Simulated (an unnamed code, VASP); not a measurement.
**WS2 in VASP and in the unnamed code**

```xyz
3
Lattice="3.1455 0.0000 0.0000 -1.5728 2.7241 0.0000 0.0000 0.0000 30.2308" Properties=species:S:1:pos:R:3 pbc="T T T"
W     0.0000    1.8161    9.0000
S     1.5728    0.9080   10.5670
S     1.5728    0.9080    7.4330
```

Alike in both runs: functional PBEsol; k mesh 12 × 12 × 1; occupations gaussian, width 0.02 eV; no spin polarisation.

The unnamed code relaxed the structure, and its values are those at the end. VASP's run is a single point on that final structure, the one shown.

|  | VASP | unnamed code |
| --- | --- | --- |
| version | VASP 6.6.1 | unnamed code |
| potentials or method | VASP PAW PBE potentials, release 64 (W_sv, S), cutoff 520 eV | scalar-relativistic, plane waves, PAW |
| valence electrons in the cell | 26 | 26 |

|  | VASP | unnamed code | unnamed code less VASP |
| --- | --- | --- | --- |
| gap on the k mesh at the Fermi level (eV) | 1.94 | 1.94 | -0.005 |
| least direct gap on the mesh (eV) | 1.94 | 1.94 | -0.005 |
| rms of the force components (eV/Å) | 0.010 | 0.001 | -0.0089 |

VASP's potentials were made for PBE, not for PBEsol.

Neither program's run includes spin-orbit coupling.

Time and hardware:

|  | VASP | unnamed code |
| --- | --- | --- |
| wall time | not given | 11 s |
| run on | 1 core | 4 threads |
| processor | Intel Xeon 6975P-C (Granite Rapids) | Intel Xeon Platinum 8259CL (Skylake/Cascade Lake) |
| launch command | `mpirun -np 1 vasp_std > vasp.out` | `dft run input.yaml --threads 4 --pin off --max-ram 11264MiB --backend cpu --events-out ev --progress --plain --runs-dir out` |

Each time is that of a single run on a shared host, so it is rough. The unnamed code's time covers its whole relaxation, of 2 steps. The unnamed code was a development build.
